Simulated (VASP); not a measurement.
# HfSiO4 (I4_1/amd) in VASP: single point with LDA

Aim: the single point of HfSiO4 with LDA.

Program: VASP 6.6.1. These are calculated values, not measurements. Logs are shortened: lines on timing, memory, paths and dates and some standing lists are left out, and cuts for length are marked.

## (1) The cell of the first run

The structure is tetragonal, space group I4_1/amd (No. 141). The conventional cell has a = 6.523 Å, b = 6.523 Å, c = 5.922 Å, α = 90.00°, β = 90.00°, γ = 90.00°. Hf (site symmetry -4m2) has 8 O at 2.09 to 2.24 Å within 2.8 Å. Si (site symmetry -4m2) has 4 O at 1.62 Å within 2.2 Å. Within 2.3 Å of O (site symmetry m) lie 1 Si at 1.62 Å and 2 Hf at 2.09 to 2.24 Å.

## (2) Single point, LDA

INCAR

```
PREC = Accurate
ENCUT = 600
EDIFF = 1E-6
ISMEAR = 0
SIGMA = 0.02
LREAL = F
LASPH = T
NELM = 120
ALGO = Normal
ISIF = 2
LWAVE = F
LCHARG = F
GGA = CA
NBANDS = 50
GGA_COMPAT = F
```

KPOINTS

```
regular mesh
0
Gamma
  6 6 6
```

POSCAR

```
HfSiO4
1.0
   -3.2614464898      3.2614464898      2.9609879434
    3.2614464898     -3.2614464898      2.9609879434
    3.2614464898      3.2614464898     -2.9609879434
Hf Si O
2 2 8
Direct
    0.7500000000      0.2500000000      0.5000000000
    0.0000000000      0.0000000000      0.0000000000
    0.2500000000      0.7500000000      0.5000000000
    0.5000000000      0.5000000000      0.0000000000
    0.1330382642      0.3180865111      0.8149517531
    0.0680865111      0.7531347581      0.6850482469
    0.5031347581      0.3180865111      0.1850482469
    0.0680865111      0.3830382642      0.3149517531
    0.6169617358      0.9319134889      0.6850482469
    0.6819134889      0.8669617358      0.1850482469
    0.2468652419      0.9319134889      0.3149517531
    0.6819134889      0.4968652419      0.8149517531
```

Potentials or basis: VASP PAW LDA potentials, release 64 (Hf_pv, Si, O).

Run with:

```
> cat potpaw_LDA.64/Hf_pv/POTCAR potpaw_LDA.64/Si/POTCAR potpaw_LDA.64/O/POTCAR > POTCAR
> mpirun -np 1 vasp_std > vasp.out
```

OUTCAR:

```text
PREC = Accurate
   ENCUT = 600
   EDIFF = 1E-6
   ISMEAR = 0
   LREAL = F
   LASPH = T
   NELM = 120
   ISIF = 2
   GGA = CA

 ion  position               nearest neighbor table
   1  0.750  0.250  0.500-   7 2.09  12 2.09  10 2.09   5 2.09   8 2.24   9 2.24   6 2.24  11 2.24
                             3 2.96   3 2.96   2 3.58   2 3.58   2 3.58   2 3.58
   2  0.000  0.000  0.000-   6 2.09  11 2.09   9 2.09   8 2.09  10 2.24   5 2.24   7 2.24  12 2.24
                             4 2.96   4 2.96   1 3.58   1 3.58   1 3.58   1 3.58
   3  0.250  0.750  0.500-   8 1.62   9 1.62   6 1.62  11 1.62   1 2.96   1 2.96
   4  0.500  0.500  0.000-   5 1.62  10 1.62   7 1.62  12 1.62   2 2.96   2 2.96
   5  0.133  0.318  0.815-   4 1.62   1 2.09   2 2.24
   6  0.068  0.753  0.685-   3 1.62   2 2.09   1 2.24
   7  0.503  0.318  0.185-   4 1.62   1 2.09   2 2.24
   8  0.068  0.383  0.315-   3 1.62   2 2.09   1 2.24
   9  0.617  0.932  0.685-   3 1.62   2 2.09   1 2.24
  10  0.682  0.867  0.185-   4 1.62   1 2.09   2 2.24
  11  0.247  0.932  0.315-   3 1.62   2 2.09   1 2.24
  12  0.682  0.497  0.815-   4 1.62   1 2.09   2 2.24

  LATTYP: Found a body centered tetragonal cell.
 ALAT       =     6.5228929796
 C/A-ratio  =     0.9078756781

  Lattice vectors:

 A1 = (  -3.2614464898,   3.2614464898,   2.9609879434)
 A2 = (   3.2614464898,  -3.2614464898,   2.9609879434)
 A3 = (   3.2614464898,   3.2614464898,  -2.9609879434)

Analysis of symmetry for initial positions (statically):
=====================================================================
 Subroutine PRICEL returns:
 Original cell was already a primitive cell.

 Routine SETGRP: Setting up the symmetry group for a
 body centered tetragonal supercell.

 Subroutine GETGRP returns: Found 16 space group operations
 (whereof  8 operations were pure point group operations)
 out of a pool of 16 trial point group operations.

The static configuration has the point symmetry D_2d.
 The point group associated with its full space group is D_4h.

Analysis of symmetry for dynamics (positions and initial velocities):
=====================================================================
 Subroutine PRICEL returns:
 Original cell was already a primitive cell.

 Routine SETGRP: Setting up the symmetry group for a
 body centered tetragonal supercell.

 Subroutine GETGRP returns: Found 16 space group operations
[... 135 lines left out ...]
   NELECT =      76.0000    total number of electrons
   NUPDOWN=      -1.0000    fix difference up-down
   EMIN   =  10.00;   EMAX   =-10.00  energy-range for DOS
   EFERMI =   0.00;   METHOD = LEGACY
   ISMEAR =     0;   SIGMA  =   0.02  broadening in eV -4-tet -1-fermi 0-gaus
   EFERMI_NEDOS =   21; number of points for ismear=-14 and -15
   IALGO  =     38    algorithm
   IMIX   =      4    mixing-type and parameters
     AMIX     =   0.40;   BMIX     =  1.00
     AMIX_MAG =   1.60;   BMIX_MAG =  1.00
  volume/ion in A,a.u.               =      10.50        70.85
  Fermi-wavevector in a.u.,A,eV,Ry     =   1.383270  2.614001 26.033878  1.913436
  Thomas-Fermi vector in A             =   2.507884
   LORBIT       =      0    0 simple, 1 ext, 2 COOP (PROOUT), +10 PAW based schemes
   GGA     = CA    functional components
   LHFCALC =     F    Hartree Fock is set to
   AEXX    =    0.0000 exact exchange contribution
   IVDW    =     0    specifies the selected vdW correction
   LEPSILON=     F    determine dielectric tensor
   LRPA    =     F    only Hartree local field effects (RPA)
 non-spin polarized calculation
 Gauss-broadening in eV      SIGMA  =   0.02
  energy-cutoff  :      600.00
  volume of cell :      125.98
 maximum number of plane-waves:      4228
 NGX is ok and might be reduce to    48
   NGX = 21   NGY = 21   NGZ = 21

 number of electron      76.0000010 magnetization

 Free energy of the ion-electron system (eV)
  ---------------------------------------------------
  ext. energy  EPLUGINS =         0.00000000
  ---------------------------------------------------
  free energy    TOTEN  =      -119.09037176 eV

  energy without entropy =     -119.09037176  energy(sigma->0) =     -119.09037176

 E-fermi :   3.3762     XC(G=0): -11.7172

 val. band max:        3.2663916360   @ k =   0.0000   0.0000   0.0000
 cond. band min:       8.6415676769   @ k =   0.5000   0.5000   0.0000
 fundamental gap:      5.3751760409
 Fermi energy:         3.3762208284

 k-point     1 :       0.0000    0.0000    0.0000
  band No.  band energies     occupation
      1     -25.7056      2.00000
      2     -25.7056      2.00000
      3     -25.6185      2.00000
      4     -25.6065      2.00000
      5     -25.4952      2.00000
      6     -25.4952      2.00000
[... 1261 lines left out ...]
     49      12.3415      0.00000
     50      12.8426      0.00000

 [... further k-points ...]

------------------------ aborting loop because EDIFF is reached ----------------------------------------

  FORCE on cell =-STRESS in cart. coord.  units (eV):
  Direction    XX          YY          ZZ          XY          YZ          ZX
  --------------------------------------------------------------------------------------
  -------------------------------------------------------------------------------------
  Total       -1.1588654     -1.1588654     -0.7854617      0.0000000      0.0000000      0.0000000
  in kB      -14.7375890    -14.7375890     -9.9889178      0.0000000      0.0000000      0.0000000
  external PRESSURE =     -13.1546986 kB  Pullay stress =       0.0000000 kB

 VOLUME and BASIS-vectors are now :
 -----------------------------------------------------------------------------
  energy-cutoff  :      600.00
  volume of cell :      125.98
      direct lattice vectors                 reciprocal lattice vectors
    -3.261446490  3.261446490  2.960987943     0.000000000  0.153306210  0.168862559
     3.261446490 -3.261446490  2.960987943     0.153306210  0.000000000  0.168862559
     3.261446490  3.261446490 -2.960987943     0.153306210  0.153306210  0.000000000

 POSITION                                       TOTAL-FORCE (eV/Angst)
 -----------------------------------------------------------------------------------
      0.00000      3.26145      1.48049        -0.000000      0.000000      0.000000
      0.00000      0.00000      0.00000        -0.000000      0.000000      0.000000
      3.26145      0.00000      1.48049        -0.000000      0.000000      0.000000
      0.00000      0.00000      2.96099        -0.000000      0.000000      0.000000
      3.26145      2.05440     -1.07729        -0.000000     -0.151597     -0.145699
      4.46850     -0.00000      0.40321         0.151597      0.000000     -0.145699
     -0.00000      1.20705      1.88370        -0.000000      0.151597     -0.145699
      2.05440     -0.00000      0.40321        -0.151597      0.000000     -0.145699
      3.26145      1.20705      2.55778        -0.000000      0.151597      0.145699
      1.20705      0.00000      4.03828         0.151597     -0.000000      0.145699
      3.26145     -1.20705      2.55778        -0.000000     -0.151597      0.145699
      2.05440      3.26145      1.07729        -0.151597      0.000000      0.145699
 -----------------------------------------------------------------------------------
    total drift:                               -0.000000     -0.000000      0.000000

  FREE ENERGIE OF THE ION-ELECTRON SYSTEM (eV)
  ---------------------------------------------------
  free  energy   TOTEN  =      -119.0903717621 eV

  energy  without entropy=     -119.0903717621  energy(sigma->0) =     -119.09037176
```

stdout:

```text
POSCAR found type information on POSCAR HfSiO
 POSCAR found :  3 types and      12 ions
 scaLAPACK will be used
 LDA part: xc-table for (Slater(with rela. corr.)+CA(PZ))
 , standard interpolation
 POSCAR, INCAR and KPOINTS ok, starting setup
 FFT: planning ... GRIDC
 FFT: planning ... GRID_SOFT
 FFT: planning ... GRID
 WAVECAR not read
 entering main loop
```

It took 8.2 min on 1 thread of Oxide Virtual Turin-like, shared host; peak memory 0.33 GiB.

Results:

| Property | Result |
| --- | --- |
| Free energy | -119.0904 eV |
| Pressure | -1.3 GPa |
| Largest force | 0.210 eV/Å |
| Band gap on the k mesh | 5.38 eV (least direct gap 5.75 eV) |

Forces in eV/Å, atoms in the order of the input:
```
Hf   0.000  0.000  0.000
Hf   0.000  0.000  0.000
Si   0.000  0.000  0.000
Si   0.000  0.000  0.000
O    0.000 -0.152 -0.146
O    0.152  0.000 -0.146
O    0.000  0.152 -0.146
O   -0.152  0.000 -0.146
O    0.000  0.152  0.146
O    0.152  0.000  0.146
O    0.000 -0.152  0.146
O   -0.152  0.000  0.146
```

Stress tensor (GPa, compression positive):
```
-1.47  0.00  0.00
 0.00 -1.47  0.00
 0.00  0.00 -1.00
```

Levels at points of the mesh, in eV from the valence-band top:
| k point | band 36 | band 37 | band 38 | band 39 | band 40 | band 41 |
| --- | --- | --- | --- | --- | --- | --- |
| (0.00, 0.00, 0.00) | -0.56 | -0.56 | 0.00 | 5.80 | 6.13 | 6.20 |
| (0.50, 0.00, 0.00) | -0.86 | -0.28 | -0.18 | 5.67 | 5.84 | 6.67 |
| (0.50, 0.50, 0.00) | -0.97 | -0.64 | -0.64 | 5.38 | 5.38 | 6.58 |
| (0.50, 0.50, 0.50) | -1.15 | -0.86 | -0.86 | 6.34 | 6.34 | 6.71 |

Caveat: spin-orbit coupling is left out, which moves the levels of the heavy elements.
